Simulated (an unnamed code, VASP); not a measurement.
SiC: VASP beside the unnamed code

INCAR

```
SYSTEM = SiC
PREC = Accurate ; ENCUT = 520
EDIFF = 1E-6 ; ISMEAR = -1
SIGMA = 0.05 ; LREAL = .False.
LASPH = .True. ; NELM = 60
ALGO = Normal ; ISIF = 2
LWAVE = .False. ; LCHARG = .False.
GGA = RE ; NBANDS = 36
```

KPOINTS

```
Automatic mesh
0
Gamma
  10 10 2
  0 0 0
```

POSCAR

```
SiC
1.0
    3.0950000000      0.0000000000      0.0000000000
   -1.5475000000      2.6803486247      0.0000000000
    0.0000000000      0.0000000000     15.1700000000
Si C
6 6
Direct
    0.6666666667      0.3333333333      0.4583000000
    0.3333333333      0.6666666667      0.9583000000
    0.6666666667      0.3333333333      0.7917000000
    0.3333333333      0.6666666667      0.2917000000
    0.0000000000      0.0000000000      0.6250000000
    0.0000000000      0.0000000000      0.1250000000
    0.6666666667      0.3333333333      0.3333000000
    0.3333333333      0.6666666667      0.8333000000
    0.6666666667      0.3333333333      0.6667000000
    0.3333333333      0.6666666667      0.1667000000
    0.0000000000      0.0000000000      0.5000000000
    0.0000000000      0.0000000000      0.0000000000
```

The input input.yaml:

```yaml
crystal:
  lattice:
    - [3.095, 0.0, 0.0]
    - [-1.5475, 2.6803486247, 0.0]
    - [0.0, 0.0, 15.17]
  atoms:
    - { symbol: Si, position: [0.6666666667, 0.3333333333, 0.4583] }
    - { symbol: Si, position: [0.3333333333, 0.6666666667, 0.9583] }
    - { symbol: Si, position: [0.6666666667, 0.3333333333, 0.7917] }
    - { symbol: Si, position: [0.3333333333, 0.6666666667, 0.2917] }
    - { symbol: Si, position: [0.0, 0.0, 0.625] }
    - { symbol: Si, position: [0.0, 0.0, 0.125] }
    - { symbol: C, position: [0.6666666667, 0.3333333333, 0.3333] }
    - { symbol: C, position: [0.3333333333, 0.6666666667, 0.8333] }
    - { symbol: C, position: [0.6666666667, 0.3333333333, 0.6667] }
    - { symbol: C, position: [0.3333333333, 0.6666666667, 0.1667] }
    - { symbol: C, position: [0.0, 0.0, 0.5] }
    - { symbol: C, position: [0.0, 0.0, 0.0] }
hamiltonian:
  xc: revpbe
  pseudopotentials: { kind: paw }
kpoints:
  mp_grid: { grid: [10, 10, 2] }
  band_path:
    path:
      - [[0.0, 0.0, 0.0], [0.5, 0.0, 0.0], [0.3333333333, 0.3333333333, 0.0], [0.0, 0.0, 0.0], [0.0, 0.0, 0.5], [0.5, 0.0, 0.5], [0.3333333333, 0.3333333333, 0.5], [0.0, 0.0, 0.5]]
      - [[0.5, 0.0, 0.5], [0.5, 0.0, 0.0]]
      - [[0.3333333333, 0.3333333333, 0.0], [0.3333333333, 0.3333333333, 0.5]]
    npoints: 10
scf:
  occupations: { method: fermi_dirac, width: 0.05 }
  n_extra_bands: 30
output:
  forces: true
  stress: true
  eigenvalues: true
  fatbands: false
```

Alike in both runs: functional revPBE; k mesh 10 × 10 × 2; occupations fermi-dirac, width 0.05 eV; no spin polarisation.

```csv
,VASP,unnamed code
version,VASP 6.6.1,unnamed code
potentials or method,"VASP PAW PBE potentials, release 64 (Si, C)",unnamed-code PAW
plane-wave cutoff (eV),520,420
valence electrons in the cell,48,48
task,single point,band structure
```

VASP gave:

- gap on the k mesh at the Fermi level (eV): 2.03
- least direct gap on the mesh (eV): 3.12
- pressure (GPa): 2.2
- traceless stress, the component that is largest in VASP (GPa): 0.50
- rms of the force components (eV/Å): 0.039

Problem. What did the unnamed code give for the same quantities?

Solution. gap on the k mesh at the Fermi level (eV): 2.03; least direct gap on the mesh (eV): 3.13; pressure (GPa): 2.6; traceless stress, the component that is largest in VASP (GPa): 0.50; rms of the force components (eV/Å): 0.039.

VASP's potentials were made for PBE, not for revPBE. Atom by atom the forces differ by 0.000 eV/Å (rms over components).

Run times:

- unnamed code: 10 s of wall time on 4 threads of an Intel Xeon at 2.7 GHz, started by `dft run input.yaml --threads 4 --pin off --max-ram 11264MiB --backend cpu --events-out ev --progress --plain --runs-dir out`.

Each time is that of a single run on a host shared with other jobs, which can slow it. A time includes anything else that the run computed. The unnamed code was a development build.
